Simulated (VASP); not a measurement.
# Rb3Hg (Fm-3m) in VASP: a series of runs

Rb3Hg is run at these levels: LDA; tasks: single point.

All numbers are computed with VASP 6.6.1; they aren't measurements. Logs are shortened: lines on timing, memory, paths and dates and some standing lists are left out, and cuts for length are marked.

## 1. The cell of the first run

The structure is cubic, space group Fm-3m (No. 225). The conventional cell has a = 10.054 Å, b = 10.054 Å, c = 10.054 Å, α = 90.00°, β = 90.00°, γ = 90.00°. Within 5.7 Å of Rb (site symmetry -43m) lie 10 Rb at 4.35 to 5.03 Å and 4 Hg at 4.35 Å. Within 5.7 Å of Rb (site symmetry m-3m) lie 8 Rb at 4.35 Å and 6 Hg at 5.03 Å. Hg (site symmetry m-3m) has 14 Rb at 4.35 to 5.03 Å within 5.7 Å.

## 2. Single point, LDA

Contents of INCAR:

```
SYSTEM = Rb3Hg
PREC     = Accurate       ! precision mode
ENCUT    = 500            ! plane-wave cutoff, eV
EDIFF    = 1E-6           ! SCF threshold, eV
ISMEAR   = 1              ! smearing method
SIGMA    = 0.1            ! smearing width, eV
LREAL    = .FALSE.        ! projectors in reciprocal space
LASPH    = .TRUE.         ! aspherical terms in the spheres
NELM     = 120            ! most SCF steps
ALGO     = Normal         ! electronic algorithm
ISIF     = 2              ! what is computed and relaxed
LWAVE    = .FALSE.        ! write WAVECAR
LCHARG   = .FALSE.        ! write CHGCAR
GGA      = CA             ! functional
NBANDS   = 28             ! bands
GGA_COMPAT= .FALSE.
```

Contents of KPOINTS:

```
Automatic mesh
0
G
  4 4 4
  0 0 0
```

Contents of POSCAR:

```
Rb3Hg
1.0
    7.1091230000      0.0000000000      0.0000000000
    3.5545615000      6.1566811166      0.0000000000
    3.5545615000      2.0522270389      5.8045746229
Rb Hg
3 1
Direct
    0.2500000000      0.2500000000      0.2500000000
    0.7500000000      0.7500000000      0.7500000000
    0.5000000000      0.5000000000      0.5000000000
    0.0000000000      0.0000000000      0.0000000000
```

Potentials or basis: VASP PAW LDA potentials, release 64 (Rb_sv, Hg).

Started as:

```
$ cat potpaw_LDA.64/Rb_sv/POTCAR potpaw_LDA.64/Hg/POTCAR > POTCAR
$ mpirun -np 1 vasp_std > vasp.out
```

OUTCAR:

```text
SYSTEM = Rb3Hg
   PREC = Accurate
   ENCUT = 500
   EDIFF = 1E-6
   ISMEAR = 1
   LREAL = .FALSE.
   LASPH = .TRUE.
   NELM = 120
   ISIF = 2
   GGA = CA

 ion  position               nearest neighbor table
   1  0.250  0.250  0.250-   4 4.35   3 4.35   4 4.35   3 4.35   3 4.35   4 4.35   4 4.35   3 4.35
                             2 5.03   2 5.03   2 5.03   2 5.03   2 5.03   2 5.03
   2  0.750  0.750  0.750-   3 4.35   4 4.35   3 4.35   4 4.35   3 4.35   4 4.35   3 4.35   4 4.35
                             1 5.03   1 5.03   1 5.03   1 5.03   1 5.03   1 5.03
   3  0.500  0.500  0.500-   1 4.35   2 4.35   1 4.35   2 4.35   1 4.35   2 4.35   1 4.35   2 4.35

   4  0.000  0.000  0.000-   2 4.35   1 4.35   2 4.35   1 4.35   1 4.35   2 4.35   2 4.35   1 4.35

  LATTYP: Found a face centered cubic cell.
 ALAT       =    10.0538181631

  Lattice vectors:

 A1 = (   7.1091230000,   0.0000000000,   0.0000000000)
 A2 = (   3.5545615000,   6.1566811166,   0.0000000000)
 A3 = (   3.5545615000,   2.0522270389,   5.8045746229)

Analysis of symmetry for initial positions (statically):
=====================================================================
 Subroutine PRICEL returns:
 Original cell was already a primitive cell.

 Routine SETGRP: Setting up the symmetry group for a
 face centered cubic supercell.

 Subroutine GETGRP returns: Found 48 space group operations
 (whereof 48 operations were pure point group operations)
 out of a pool of 48 trial point group operations.

The static configuration has the point symmetry O_h .

Analysis of symmetry for dynamics (positions and initial velocities):
=====================================================================
 Subroutine PRICEL returns:
 Original cell was already a primitive cell.

 Routine SETGRP: Setting up the symmetry group for a
 face centered cubic supercell.

 Subroutine GETGRP returns: Found 48 space group operations
 (whereof 48 operations were pure point group operations)
 out of a pool of 48 trial point group operations.

The dynamic configuration has the point symmetry O_h .

 Subroutine INISYM returns: Found 48 space group operations
 (whereof 48 operations are pure point group operations),
 and found     1 'primitive' translations

----------------------------------------------------------------------------------------

                                     Primitive cell

  volume of cell :     254.0581

  direct lattice vectors                    reciprocal lattice vectors
     7.109123000  0.000000000  0.000000000     0.140664327 -0.081212587 -0.057425971
     3.554561500  6.156681117  0.000000000     0.000000000  0.162425174 -0.057425971
     3.554561500  2.052227039  5.804574623     0.000000000  0.000000000  0.172277913

  length of vectors
     7.109123000  7.109123000  7.109123000     0.172277913  0.172277913  0.172277913

  position of ions in fractional coordinates (direct lattice)
     0.250000000  0.250000000  0.250000000
     0.750000000  0.750000000  0.750000000
     0.500000000  0.500000000  0.500000000
     0.000000000  0.000000000  0.000000000

  ion indices of the primitive-cell ions
   primitive index   ion index
                 1           1
                 2           2
                 3           3
                 4           4

----------------------------------------------------------------------------------------

 KPOINTS: Automatic mesh

Automatic generation of k-mesh.
 Grid dimensions read from file:
 generate k-points for:    4    4    4

 Generating k-lattice:

  Cartesian coordinates                     Fractional coordinates (reciprocal lattice)
     0.035166082 -0.020303147 -0.014356493     0.250000000  0.000000000  0.000000000
     0.000000000  0.040606293 -0.014356493     0.000000000  0.250000000 -0.000000000
     0.000000000  0.000000000  0.043069478     0.000000000  0.000000000  0.250000000

  Length of vectors
     0.043069478  0.043069478  0.043069478

  Shift w.r.t. Gamma in fractional coordinates (k-lattice)
     0.000000000  0.000000000  0.000000000

 Subroutine IBZKPT returns following result:
 ===========================================

 Found      8 irreducible k-points:

 Following reciprocal coordinates:
            Coordinates               Weight
  0.000000  0.000000  0.000000      1.000000
  0.250000 -0.000000 -0.000000      8.000000
  0.500000 -0.000000 -0.000000      4.000000
  0.250000  0.250000 -0.000000      6.000000
  0.500000  0.250000 -0.000000     24.000000
 -0.250000  0.250000  0.000000     12.000000
  0.500000  0.500000 -0.000000      3.000000
 -0.250000  0.500000  0.250000      6.000000
   k-points           NKPTS =      8   k-points in BZ     NKDIM =      8   number of bands    NBANDS=     28
   number of dos      NEDOS =    301   number of ions     NIONS =      4
   total plane-waves  NPLWV = 157464
   dimension x,y,z NGX =    54 NGY =   54 NGZ =   54
   dimension x,y,z NGXF=   108 NGYF=  108 NGZF=  108
   ions per type =               3   1
   NGX,Y,Z   is equivalent  to a cutoff of  12.63, 12.63, 12.63 a.u.
   NGXF,Y,Z  is equivalent  to a cutoff of  25.26, 25.26, 25.26 a.u.
 SYSTEM =  Rb3Hg
   PREC   = accura    normal or accurate (medium, high low for compatibility)
   ISTART =      0    job   : 0-new  1-cont  2-samecut
   ICHARG =      2    charge: 1-file 2-atom 10-const
   ISPIN  =      1    spin polarized calculation?
   LNONCOLLINEAR =      F non collinear calculations
   LSORBIT =      F    spin-orbit coupling
   LASPH  =      T    aspherical Exc in radial PAW
   ENCUT  =  500.0 eV  36.75 Ry    6.06 a.u.  12.96 12.96 12.96*2*pi/ulx,y,z
   NELM   =    120;   NELMIN=  2; NELMDL= -5     # of ELM steps
   EDIFF  = 0.1E-05   stopping-criterion for ELM
   LREAL  =      F    real-space projection
   EDIFFG = 0.1E-04   stopping-criterion for IOM
   NSW    =      0    number of steps for IOM
   IBRION =     -1    ionic relax: 0-MD 1-quasi-New 2-CG
   NFREE  =      0    steps in history (QN), initial steepest desc. (CG)
   ISIF   =      2    stress and relaxation
   ISYM   =      2    0-nonsym 1-usesym 2-fastsym
   POTIM  = 0.5000    time-step for ionic-motion
   TEBEG  =    0.0;   TEEND  =   0.0 temperature during run
   PSTRESS=    0.0 pullay stress
   NELECT =      39.0000    total number of electrons
   NUPDOWN=      -1.0000    fix difference up-down
   EMIN   =  10.00;   EMAX   =-10.00  energy-range for DOS
   EFERMI =   0.00;   METHOD = LEGACY
   ISMEAR =     1;   SIGMA  =   0.10  broadening in eV -4-tet -1-fermi 0-gaus
   EFERMI_NEDOS =   21; number of points for ismear=-14 and -15
   IALGO  =     38    algorithm
   IMIX   =      4    mixing-type and parameters
     AMIX     =   0.40;   BMIX     =  1.00
     AMIX_MAG =   1.60;   BMIX_MAG =  1.00
  volume/ion in A,a.u.               =      63.51       428.62
  Fermi-wavevector in a.u.,A,eV,Ry     =   0.876567  1.656472 10.454315  0.768370
  Thomas-Fermi vector in A             =   1.996395
   LORBIT       =      0    0 simple, 1 ext, 2 COOP (PROOUT), +10 PAW based schemes
   GGA     = CA    functional components
   LHFCALC =     F    Hartree Fock is set to
   AEXX    =    0.0000 exact exchange contribution
   IVDW    =     0    specifies the selected vdW correction
   LEPSILON=     F    determine dielectric tensor
   LRPA    =     F    only Hartree local field effects (RPA)
 non-spin polarized calculation
 Methfessel and Paxton  Order N= 1 SIGMA  =   0.10
  energy-cutoff  :      500.00
  volume of cell :      254.06
 maximum number of plane-waves:      6476
 NGX is ok and might be reduce to    54

 number of electron      39.0000000 magnetization

 Free energy of the ion-electron system (eV)
  ---------------------------------------------------
  ext. energy  EPLUGINS =         0.00000000
  ---------------------------------------------------
  free energy    TOTEN  =        -4.03414693 eV

  energy without entropy =       -4.02063773  energy(sigma->0) =       -4.02964386

 E-fermi :   0.2326     XC(G=0):  -6.6753

 val. band max:        0.2162760836   @ k =   0.5000   0.2500  -0.0000
 cond. band min:       0.2471280526   @ k =  -0.2500   0.2500   0.0000
 fundamental gap:      0.0308519690
 Fermi energy:         0.2326270262

 k-point     1 :       0.0000    0.0000    0.0000
  band No.  band energies     occupation
      1     -28.5704      2.00000
      2     -28.3101      2.00000
      3     -28.3065      2.00000
      4     -12.7482      2.00000
      5     -12.7482      2.00000
      6     -12.7482      2.00000
[... 20 lines left out ...]
     27       2.4476      0.00000
     28       4.0130      0.00000

 k-point     2 :       0.2500   -0.0000   -0.0000
  band No.  band energies     occupation
      1     -28.5702      2.00000
      2     -28.3097      2.00000
      3     -28.3072      2.00000
      4     -12.7535      2.00000
      5     -12.7535      2.00000
      6     -12.7502      2.00000
[... 20 lines left out ...]
     27       2.5540      0.00000
     28       3.0965      0.00000

 k-point     3 :       0.5000   -0.0000   -0.0000
  band No.  band energies     occupation
      1     -28.5699      2.00000
      2     -28.3087      2.00000
      3     -28.3085      2.00000
      4     -12.7586      2.00000
      5     -12.7586      2.00000
      6     -12.7499      2.00000
[... 20 lines left out ...]
     27       2.7548      0.00000
     28       3.8541      0.00000

 k-point     4 :       0.2500    0.2500   -0.0000
  band No.  band energies     occupation
      1     -28.5701      2.00000
      2     -28.3097      2.00000
      3     -28.3073      2.00000
      4     -12.7604      2.00000
      5     -12.7604      2.00000
      6     -12.7412      2.00000
[... 20 lines left out ...]
     27       2.8010      0.00000
     28       3.7552      0.00000

 k-point     5 :       0.5000    0.2500   -0.0000
  band No.  band energies     occupation
      1     -28.5698      2.00000
      2     -28.3091      2.00000
      3     -28.3082      2.00000
      4     -12.7654      2.00000
      5     -12.7630      2.00000
      6     -12.7438      2.00000
[... 20 lines left out ...]
     27       3.0750      0.00000
     28       3.5019      0.00000

 k-point     6 :      -0.2500    0.2500    0.0000
  band No.  band energies     occupation
      1     -28.5699      2.00000
      2     -28.3092      2.00000
      3     -28.3080      2.00000
      4     -12.7588      2.00000
      5     -12.7551      2.00000
      6     -12.7547      2.00000
[... 20 lines left out ...]
     27       2.9857      0.00000
     28       3.1894      0.00000

 k-point     7 :       0.5000    0.5000   -0.0000
  band No.  band energies     occupation
      1     -28.5697      2.00000
      2     -28.3094      2.00000
      3     -28.3080      2.00000
      4     -12.7720      2.00000
      5     -12.7720      2.00000
      6     -12.7318      2.00000
[... 20 lines left out ...]
     27       3.2096      0.00000
     28       3.5012      0.00000

 k-point     8 :      -0.2500    0.5000    0.2500
  band No.  band energies     occupation
      1     -28.5697      2.00000
      2     -28.3087      2.00000
      3     -28.3087      2.00000
      4     -12.7728      2.00000
      5     -12.7516      2.00000
      6     -12.7516      2.00000
[... 20 lines left out ...]
     27       3.2644      0.00000
     28       3.4922      0.00000

------------------------ aborting loop because EDIFF is reached ----------------------------------------

  FORCE on cell =-STRESS in cart. coord.  units (eV):
  Direction    XX          YY          ZZ          XY          YZ          ZX
  --------------------------------------------------------------------------------------
  -------------------------------------------------------------------------------------
  Total       -1.3478237     -1.3478237     -1.3478237      0.0000000     -0.0000000      0.0000000
  in kB       -8.4998366     -8.4998366     -8.4998366      0.0000000     -0.0000000      0.0000000
  external PRESSURE =      -8.4998366 kB  Pullay stress =       0.0000000 kB

 VOLUME and BASIS-vectors are now :
 -----------------------------------------------------------------------------
  energy-cutoff  :      500.00
  volume of cell :      254.06
      direct lattice vectors                 reciprocal lattice vectors
     7.109123000  0.000000000  0.000000000     0.140664327 -0.081212587 -0.057425971
     3.554561500  6.156681117  0.000000000     0.000000000  0.162425174 -0.057425971
     3.554561500  2.052227039  5.804574623     0.000000000  0.000000000  0.172277913

 POSITION                                       TOTAL-FORCE (eV/Angst)
 -----------------------------------------------------------------------------------
      3.55456      2.05223      1.45114         0.000000     -0.000000     -0.000000
     10.66368      6.15668      4.35343        -0.000000      0.000000      0.000000
      7.10912      4.10445      2.90229         0.000000      0.000000      0.000000
      0.00000      0.00000      0.00000         0.000000      0.000000      0.000000
 -----------------------------------------------------------------------------------
    total drift:                                0.000000      0.000000      0.000000

  FREE ENERGIE OF THE ION-ELECTRON SYSTEM (eV)
  ---------------------------------------------------
  free  energy   TOTEN  =        -4.0341469328 eV

  energy  without entropy=       -4.0206377257  energy(sigma->0) =       -4.02964386
```

Wall time 60 s (1 thread of Intel Xeon 8481C, shared host); peak memory 0.31 GiB.

What came out:

| Property | Result |
| --- | --- |
| Free energy | -4.0341 eV |
| Pressure | -0.8 GPa |
| Band gap on the k mesh | zero (an odd number of electrons rules out a gap without spin polarisation) |

Levels at points of the mesh, in eV from the Fermi level:
```tsv
k point	band 17	band 18	band 19	band 20	band 21	band 22
(0.00, 0.00, 0.00)	-6.77	-4.41	-0.37	0.79	0.79	0.79
(0.50, 0.00, 0.00)	-6.77	-4.15	-1.10	0.65	0.65	0.95
(0.50, 0.50, 0.00)	-6.77	-4.11	-0.78	0.22	0.67	0.67
```

Caveat: spin-orbit coupling is left out, which moves the levels of the heavy elements.

## 3. Single point, LDA

Contents of INCAR:

```
SYSTEM = Rb3Hg
ALGO = Normal
EDIFF = 1E-6
ENCUT = 500
GGA = CA
GGA_COMPAT = .FALSE.
ISIF = 2
ISMEAR = 1
LASPH = .TRUE.
LCHARG = .TRUE.
LELF = .TRUE.
LREAL = .FALSE.
LVHAR = .TRUE.
LWAVE = .FALSE.
NBANDS = 28
NELM = 120
PREC = Accurate
SIGMA = 0.2
```

Contents of KPOINTS:

```
k-points
0
G
  4 4 4
  0 0 0
```

POSCAR is that of step 2.

Potentials or basis: VASP PAW LDA potentials, release 64 (Rb_sv, Hg).

Started as:

```
$ cat potpaw_LDA.64/Rb_sv/POTCAR potpaw_LDA.64/Hg/POTCAR > POTCAR
$ mpirun -np 1 vasp_std > vasp.out
```

It took 72 s on 1 thread of Intel Xeon 8481C, shared host; peak memory 0.31 GiB.

It converged, with:

```yaml
Free_energy: -4.0483 eV
Pressure: -0.9 GPa
Band_gap_on_the_k_mesh: zero (an odd number of electrons rules out a gap without spin polarisation)
```

Levels at points of the mesh, in eV from the Fermi level:
| k point | band 16 | band 17 | band 18 | band 19 | band 20 | band 21 | band 22 | band 23 |
| --- | --- | --- | --- | --- | --- | --- | --- | --- |
| (0.00, 0.00, 0.00) | -6.77 | -6.77 | -4.41 | -0.39 | 0.78 | 0.78 | 0.78 | 1.73 |
| (0.50, 0.00, 0.00) | -6.77 | -6.77 | -4.16 | -1.11 | 0.64 | 0.64 | 0.94 | 1.83 |
| (0.50, 0.50, 0.00) | -6.78 | -6.77 | -4.11 | -0.79 | 0.21 | 0.66 | 0.66 | 0.77 |

Caveat: spin-orbit coupling is left out, which moves the levels of the heavy elements.

The gap in the log of VASP goes by the Fermi energy; the results here count the filled bands.